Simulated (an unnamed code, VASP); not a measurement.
## One calculation of ZrB, two programs

```xyz
2
Lattice="3.1713 0.0000 0.0000 0.0000 3.1694 0.0000 0.0000 0.0000 2.7343" Properties=species:S:1:pos:R:3 pbc="T T T"
Zr    0.0000    1.5847    0.5628
B     1.5857    0.0000    1.9294
```

Alike in both runs: functional PBE; k mesh 6 × 6 × 6; occupations gaussian, width 0.1 eV; no spin polarisation.

The unnamed code relaxed the structure, and its values are those at the end. VASP's run is a single point on that final structure, the one shown.

|  | VASP | unnamed code |
| --- | --- | --- |
| version | VASP 6.6.1 | unnamed code |
| potentials or method | VASP PAW PBE potentials, release 64 (Zr_sv, B), cutoff 520 eV | scalar-relativistic, plane waves, PAW |
| valence electrons in the cell | 15 | 15 |

The unnamed code gave:

| Item | Value |
| --- | --- |
| gap on the k mesh at the Fermi level (eV) | none |
| pressure (GPa) | 0.0 |

**Question.** Estimate VASP's values.

**Answer.** gap on the k mesh at the Fermi level (eV): none; pressure (GPa): 0.1.

A gap of «none» marks a metal or a gap that the smearing closes.

The k mesh is coarse, so the values compare programs but aren't converged.

Cost of the runs:

- unnamed code: 15 s of wall time on 1 thread of an Intel Xeon at 2.8 GHz (Skylake/Cascade Lake), started by `dft run input.yaml --threads 1 --pin off --max-ram 2560MiB --backend cpu --events-out ev --progress --plain --runs-dir out`.

Each run was timed once on a shared host, so it is rough. The unnamed code's time covers its whole relaxation, of 7 steps. The unnamed code was a development build. These times show the scale of the cost.
